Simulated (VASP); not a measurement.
# BP in VASP: further runs, part 2 of 2

VASP 6.6.1. The steps go on from the part before.

## Step 3: Single point, HSE06 (epitaxial 111 strain +5.0%)

Input file POSCAR:

```
BP
1.0
   -0.0874149946      2.2943164735      2.2943164735
    2.2943164735     -0.0874149946      2.2943164735
    2.2943164735      2.2943164735     -0.0874149946
B P
1 1
Direct
   -0.0011357200     -0.0011357200     -0.0011357200
    0.2511357200      0.2511357200      0.2511357200
```

Input file INCAR.step1:

```
  ALGO = Normal
  EDIFF = 1E-5
  ENCUT = 520
  GGA = PE
  ISIF = 2
  ISMEAR = 0
  LASPH = T
  LREAL = F
  LWAVE = T
  NBANDS = 11
  NELM = 80
  PREC = Accurate
  SIGMA = 0.01
```

Input file INCAR.step2:

```
  ALGO = Normal
  EDIFF = 1E-6
  ENCUT = 520
  GGA = PE
  HFSCREEN = 0.2079
  ISIF = 2
  ISMEAR = 0
  ISTART = 1
  LASPH = T
  LCHARG = T
  LELF = T
  LHFCALC = T
  LREAL = F
  LVHAR = T
  LWAVE = F
  NBANDS = 11
  NELM = 80
  PREC = Accurate
  PRECFOCK = Normal
  SIGMA = 0.01
```

Input file KPOINTS:

```
k-points
0
Gamma
  6 6 6
```

Potentials or basis: VASP PAW PBE potentials, release 64 (B, P).

Started as:

```sh
$ cat potpaw_PBE.64/B/POTCAR potpaw_PBE.64/P/POTCAR > POTCAR
$ cp INCAR.step1 INCAR
$ mpirun -np 1 vasp_std > vasp.out
$ cp INCAR.step2 INCAR
$ mpirun -np 1 vasp_std > vasp.out
```

OUTCAR:

```text
EDIFF = 1E-6
   ENCUT = 520
   GGA = PE
   HFSCREEN = 0.2079
   ISIF = 2
   ISMEAR = 0
   ISTART = 1
   LASPH = T
   LHFCALC = T
   LREAL = F
   NELM = 80
   PREC = Accurate
   PRECFOCK = Normal

 ion  position               nearest neighbor table
   1  0.999  0.999  0.999-   2 1.97   2 2.04   2 2.04   2 2.04
   2  0.251  0.251  0.251-   1 1.97   1 2.04   1 2.04   1 2.04

  LATTYP: Found a trigonal (rhomboedric) cell.
 ALAT       =     3.2458307939
 COS(alpha) =     0.4615643126

  Lattice vectors:

 A1 = (  -0.0874149946,   2.2943164735,   2.2943164735)
 A2 = (   2.2943164735,  -0.0874149946,   2.2943164735)
 A3 = (   2.2943164735,   2.2943164735,  -0.0874149946)

Analysis of symmetry for initial positions (statically):
=====================================================================
 Subroutine PRICEL returns:
 Original cell was already a primitive cell.

 Routine SETGRP: Setting up the symmetry group for a
 trigonal (rhombohedral) supercell.

 Subroutine GETGRP returns: Found  6 space group operations
 (whereof  6 operations were pure point group operations)
 out of a pool of 12 trial point group operations.

The static configuration has the point symmetry C_3v.

Analysis of symmetry for dynamics (positions and initial velocities):
=====================================================================
 Subroutine PRICEL returns:
 Original cell was already a primitive cell.

 Routine SETGRP: Setting up the symmetry group for a
 trigonal (rhombohedral) supercell.

 Subroutine GETGRP returns: Found  6 space group operations
 (whereof  6 operations were pure point group operations)
 out of a pool of 12 trial point group operations.

The dynamic configuration has the point symmetry C_3v.

 Subroutine INISYM returns: Found  6 space group operations
 (whereof  6 operations are pure point group operations),
 and found     1 'primitive' translations

----------------------------------------------------------------------------------------

                                     Primitive cell

  volume of cell :      25.5338

  direct lattice vectors                    reciprocal lattice vectors
    -0.087414995  2.294316473  2.294316473    -0.205854378  0.214008236  0.214008236
     2.294316473 -0.087414995  2.294316473     0.214008236 -0.205854378  0.214008236
     2.294316473  2.294316473 -0.087414995     0.214008236  0.214008236 -0.205854378

  length of vectors
     3.245830794  3.245830794  3.245830794     0.366026058  0.366026058  0.366026058

  position of ions in fractional coordinates (direct lattice)
     0.998864280  0.998864280  0.998864280
     0.251135720  0.251135720  0.251135720

  ion indices of the primitive-cell ions
   primitive index   ion index
                 1           1
                 2           2

----------------------------------------------------------------------------------------

 KPOINTS: k-points

Automatic generation of k-mesh.
 Grid dimensions read from file:
 generate k-points for:    6    6    6

 Generating k-lattice:

  Cartesian coordinates                     Fractional coordinates (reciprocal lattice)
[... 48 lines left out ...]
   NGX,Y,Z   is equivalent  to a cutoff of  12.29, 12.29, 12.29 a.u.
   NGXF,Y,Z  is equivalent  to a cutoff of  24.58, 24.58, 24.58 a.u.
 SYSTEM =  unknown system
   PREC   = accura    normal or accurate (medium, high low for compatibility)
   ISTART =      1    job   : 0-new  1-cont  2-samecut
   ICHARG =      0    charge: 1-file 2-atom 10-const
   ISPIN  =      1    spin polarized calculation?
   LNONCOLLINEAR =      F non collinear calculations
   LSORBIT =      F    spin-orbit coupling
   LASPH  =      T    aspherical Exc in radial PAW
   ENCUT  =  520.0 eV  38.22 Ry    6.18 a.u.   6.04  6.04  6.04*2*pi/ulx,y,z
   NELM   =     80;   NELMIN=  2; NELMDL=  0     # of ELM steps
   EDIFF  = 0.1E-05   stopping-criterion for ELM
   LREAL  =      F    real-space projection
   EDIFFG = 0.1E-04   stopping-criterion for IOM
   NSW    =      0    number of steps for IOM
   IBRION =     -1    ionic relax: 0-MD 1-quasi-New 2-CG
   NFREE  =      0    steps in history (QN), initial steepest desc. (CG)
   ISIF   =      2    stress and relaxation
   ISYM   =      3    0-nonsym 1-usesym 2-fastsym
   POTIM  = 0.5000    time-step for ionic-motion
   TEBEG  =    0.0;   TEEND  =   0.0 temperature during run
   PSTRESS=    0.0 pullay stress
   NELECT =       8.0000    total number of electrons
   NUPDOWN=      -1.0000    fix difference up-down
   EMIN   =  10.00;   EMAX   =-10.00  energy-range for DOS
   EFERMI =   0.00;   METHOD = LEGACY
   ISMEAR =     0;   SIGMA  =   0.01  broadening in eV -4-tet -1-fermi 0-gaus
   EFERMI_NEDOS =   21; number of points for ismear=-14 and -15
   IALGO  =     38    algorithm
   IMIX   =      1    mixing-type and parameters
     AMIX     =   0.40;   BMIX     =  1.00
     AMIX_MAG =   1.60;   BMIX_MAG =  1.00
  volume/ion in A,a.u.               =      12.77        86.16
  Fermi-wavevector in a.u.,A,eV,Ry     =   1.111901  2.101189 16.821220  1.236325
  Thomas-Fermi vector in A             =   2.248470
   LORBIT       =      0    0 simple, 1 ext, 2 COOP (PROOUT), +10 PAW based schemes
   GGA     = PE    functional components
   LHFCALC =     T    Hartree Fock is set to
   PRECFOCK=normal    Normal, Fast or Accurate (Low or Medium for compatibility)
   ENCUT4O =  -1.0   cutoff for four orbital integrals eV
   NKREDX  =     1    reduce k-point grid by
   NKREDY  =     1    reduce k-point grid by
   NKREDZ  =     1    reduce k-point grid by
   AEXX    =    0.2500 exact exchange contribution
   HFSCREEN=    0.2079 screening length (either q_TF or 0.3 A-1)
   HFSCREENC=   0.2079 screening length for correlation (either q_TF or 0.3 A-1)
   ENCUTFOCK=  -1.0 apply spherical cutoff to Coloumb kernel
   IVDW    =     0    specifies the selected vdW correction
   LEPSILON=     F    determine dielectric tensor
   LRPA    =     F    only Hartree local field effects (RPA)
 non-spin polarized calculation
 Gauss-broadening in eV      SIGMA  =   0.01
  energy-cutoff  :      520.00
  volume of cell :       25.53
 maximum number of plane-waves:       712
  NGX = 20; NGY = 20; NGZ = 20

 number of electron       8.0000001 magnetization

 Free energy of the ion-electron system (eV)
  ---------------------------------------------------
  ext. energy  EPLUGINS =         0.00000000
  ---------------------------------------------------
  free energy    TOTEN  =       -14.65030938 eV

  energy without entropy =      -14.65030938  energy(sigma->0) =      -14.65030938

 E-fermi :   6.2034     XC(G=0):  -8.7160

 val. band max:        6.1434956738   @ k =   0.0000   0.0000   0.0000
 cond. band min:       7.9503599323   @ k =   0.5000   0.5000  -0.0000
 fundamental gap:      1.8068642585
 Fermi energy:         6.2034046982

 k-point     1 :       0.0000    0.0000    0.0000
  band No.  band energies     occupation
      1     -10.2805      2.00000
      2       5.9088      2.00000
      3       5.9088      2.00000
      4       6.1435      2.00000
      5       9.8820      0.00000
      6       9.8820      0.00000
      7      10.5921      0.00000
      8      13.5904      0.00000
      9      18.0540      0.00000
     10      19.1965      0.00000
     11      19.1965      0.00000
[... 309 lines left out ...]
 k-point    24 :      -0.3333    0.5000    0.1667
  band No.  band energies     occupation
      1      -5.2282      2.00000
      2      -2.7388      2.00000
      3       0.6273      2.00000
      4       0.9291      2.00000
      5      10.4359      0.00000
      6      11.5303      0.00000
      7      15.5490      0.00000
      8      16.9047      0.00000
      9      19.7616      0.00000
     10      22.7931      0.00000
     11      23.1532      0.00000

 [... further k-points ...]

------------------------ aborting loop because EDIFF is reached ----------------------------------------

  FORCE on cell =-STRESS in cart. coord.  units (eV):
  Direction    XX          YY          ZZ          XY          YZ          ZX
  --------------------------------------------------------------------------------------
  -------------------------------------------------------------------------------------
  Total       -2.2613131     -2.2613131     -2.2613131      0.9914962      0.9914962      0.9914962
  in kB     -141.8912633   -141.8912633   -141.8912633     62.2136947     62.2136947     62.2136947
  external PRESSURE =    -141.8912633 kB  Pullay stress =       0.0000000 kB

 VOLUME and BASIS-vectors are now :
 -----------------------------------------------------------------------------
  energy-cutoff  :      520.00
  volume of cell :       25.53
      direct lattice vectors                 reciprocal lattice vectors
    -0.087414995  2.294316473  2.294316473    -0.205854378  0.214008236  0.214008236
     2.294316473 -0.087414995  2.294316473     0.214008236 -0.205854378  0.214008236
     2.294316473  2.294316473 -0.087414995     0.214008236  0.214008236 -0.205854378

 POSITION                                       TOTAL-FORCE (eV/Angst)
 -----------------------------------------------------------------------------------
      4.49611      4.49611      4.49611        -0.011018     -0.011018     -0.011018
      1.13042      1.13042      1.13042         0.011018      0.011018      0.011018
 -----------------------------------------------------------------------------------
    total drift:                               -0.000009     -0.000009     -0.000009

  FREE ENERGIE OF THE ION-ELECTRON SYSTEM (eV)
  ---------------------------------------------------
  free  energy   TOTEN  =       -14.6503093845 eV

  energy  without entropy=      -14.6503093845  energy(sigma->0) =      -14.65030938
```

It took 14 min on 1 thread of Intel Xeon Platinum 8259CL at 2.50GHz (Skylake/Cascade Lake), shared host; peak memory 0.24 GiB.

What came out:

```
Free energy            : -14.6503 eV
Pressure               : -14.2 GPa
Largest force          : 0.019 eV/Å
Band gap on the k mesh : 1.81 eV (least direct gap 3.74 eV)
```

Forces in eV/Å, atoms in the order of the input:
```
B   -0.011 -0.011 -0.011
P    0.011  0.011  0.011
```

Stress tensor (GPa, compression positive):
```
-14.19   6.22   6.22
  6.22 -14.19   6.22
  6.22   6.22 -14.19
```

Levels at points of the mesh, in eV from the valence-band top:
```tsv
k point	band 1	band 2	band 3	band 4	band 5	band 6	band 7	band 8
(0.00, 0.00, 0.00)	-16.42	-0.23	-0.23	0.00	3.74	3.74	4.45	7.45
(0.50, 0.00, 0.00)	-13.26	-9.48	-1.83	-1.81	4.23	5.30	5.99	11.04
(0.50, 0.50, 0.00)	-11.53	-9.23	-4.61	-4.01	1.81	2.62	12.50	12.87
(0.50, 0.50, 0.50)	-12.63	-9.48	-2.33	-2.33	3.27	5.22	5.22	10.46
```

Caveat: the cell differs from its parent crystal (epitaxial 111 strain +5.0%); the cell stands under tension; the PAW data sets were made with another functional, which shifts forces and pressure a little.

## Step 4: Single point, HSE06 (shear xy strain +1.5%)

Input file POSCAR:

```
BP
1.0
    0.0170123676      2.2683156840      2.2683156840
    2.2683156840      0.0170123676      2.2683156840
    2.2853280516      2.2853280516      0.0000000000
B P
1 1
Direct
    0.0005778861      0.0005778861     -0.0005778861
    0.2494221139      0.2494221139      0.2505778861
```

Input file INCAR.step1:

```
  PREC = Accurate
  ENCUT = 520
  EDIFF = 1E-5
  ISMEAR = 0
  SIGMA = 0.01
  LREAL = F
  LASPH = T
  NELM = 80
  ALGO = Normal
  ISIF = 2
  LWAVE = T
  GGA = PE
  NBANDS = 11
```

Input file INCAR.step2:

```
  PREC = Accurate
  ENCUT = 520
  EDIFF = 1E-6
  ISMEAR = 0
  SIGMA = 0.01
  LREAL = F
  LASPH = T
  NELM = 80
  ALGO = Normal
  ISIF = 2
  LWAVE = F
  LCHARG = T
  GGA = PE
  LHFCALC = T
  HFSCREEN = 0.2079
  PRECFOCK = Normal
  LELF = T
  LVHAR = T
  ISTART = 1
  NBANDS = 11
```

Input file KPOINTS:

```
regular mesh
0
Gamma
  6 6 6
```

Started as:

```sh
$ cat potpaw_PBE.64/B/POTCAR potpaw_PBE.64/P/POTCAR > POTCAR
$ cp INCAR.step1 INCAR
$ mpirun -np 1 vasp_std > vasp.out
$ cp INCAR.step2 INCAR
$ mpirun -np 1 vasp_std > vasp.out
```

It took 17 min on 1 thread of Intel Xeon Platinum 8259CL at 2.50GHz (Skylake/Cascade Lake), shared host; peak memory 0.25 GiB.

Results (log left out):

| Property | Result |
| --- | --- |
| Free energy | -14.8210 eV |
| Pressure | -1.9 GPa |
| Band gap on the k mesh | 1.93 eV (least direct gap 4.14 eV) |

Forces on the atoms (eV/Å):
```
B    0.000  0.000  0.003
P    0.000  0.000 -0.003
```

Stress tensor (GPa, compression positive):
```
-1.85 -2.95  0.00
-2.95 -1.85  0.00
 0.00  0.00 -1.89
```

Levels at points of the mesh, in eV from the valence-band top:
| k point | band 2 | band 3 | band 4 | band 5 | band 6 | band 7 |
| --- | --- | --- | --- | --- | --- | --- |
| (0.00, 0.00, 0.00) | -0.12 | -0.07 | 0.00 | 4.14 | 4.26 | 4.41 |
| (0.50, 0.00, 0.00) | -10.06 | -2.06 | -2.04 | 4.57 | 5.56 | 5.68 |
| (0.50, 0.50, 0.00) | -9.64 | -4.72 | -4.46 | 1.93 | 2.41 | 13.72 |
| (0.00, 0.00, 0.50) | -10.07 | -1.96 | -1.92 | 4.79 | 5.65 | 5.76 |
| (0.50, 0.00, 0.50) | -9.64 | -4.59 | -4.59 | 2.00 | 2.34 | 13.76 |

Caveat: the cell differs from its parent crystal (shear xy strain +1.5%); the PAW data sets were made with another functional, which shifts forces and pressure a little. A k mesh can miss the band edges.

## Step 5: The runs side by side

| cell | gap on the mesh (eV) | pressure (GPa) | largest force (eV/Å) |
| --- | --- | --- | --- |
| a = 3.316 Å, angles 57.9°, 2 atoms, strain along [111] +5.0% | 1.85 | -9.0 | 0.01 |
| a = 3.246 Å, angles 62.5°, 2 atoms, epitaxial 111 strain +5.0% | 1.81 | -14.2 | 0.02 |
| a = 3.208, b = 3.208, c = 3.232 Å, angles 59.8, 59.8, 59.5°, 2 atoms, shear xy strain +1.5% | 1.93 | -1.9 | - |

Alike in all rows: task single point; level HSE06; potentials or basis VASP PAW PBE potentials, release 64 (B, P); no spin polarisation; k mesh 6 × 6 × 6; cutoff (eV) 520; smearing gaussian 0.01 eV.

Caveats: the PAW data sets were made with another functional, which shifts forces and pressure a little; the cell stands under tension (at least some runs).

Absolute energies hang on the potentials; compare differences alone.
